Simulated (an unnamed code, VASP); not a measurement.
## Two plane-wave programs on ZnO

```
CELL_PARAMETERS angstrom
3.18737 0.00000 0.00000
-1.59369 2.76034 0.00000
0.00000 0.00000 5.15279
ATOMIC_POSITIONS crystal
Zn 0.33333 0.66667 0.00228
Zn 0.66667 0.33333 0.50228
O 0.33333 0.66667 0.38072
O 0.66667 0.33333 0.88072
```

Alike in both runs: functional LDA; k mesh 9 × 9 × 6; occupations gaussian, width 0.02 eV; no spin polarisation.

The unnamed code relaxed the structure, and its values are those at the end. VASP's run is a single point on that final structure, the one shown.

|  | VASP | unnamed code |
| --- | --- | --- |
| version | VASP 6.6.1 | unnamed code |
| potentials or method | VASP PAW LDA potentials, release 64 (Zn, O_h), cutoff 910 eV | scalar-relativistic, plane waves, PAW |
| valence electrons in the cell | 36 | 36 |

```csv
,VASP,unnamed code,unnamed code less VASP
gap on the k mesh at the Fermi level (eV),0.81,0.79,-0.017
least direct gap on the mesh (eV),0.81,0.79,-0.017
```

LDA's correlation is that of Perdew and Zunger in VASP and of Perdew and Wang (1992) in the unnamed code.

Noted on VASP's run: the cutoff is short for stress, so the pressure is rough.

Cost of the runs:

- unnamed code: 7.2 s of wall time on 2 threads of an AMD EPYC 9R45 (Zen 5), started by `dft run input.yaml --threads 2 --pin off --max-ram 5120MiB --backend cpu --events-out ev --progress --plain --runs-dir out`.

Each time is that of a single run on a shared host, so it is rough. The unnamed code's time covers its whole relaxation, of 9 steps. The unnamed code was a development build. These times show the scale of the cost.
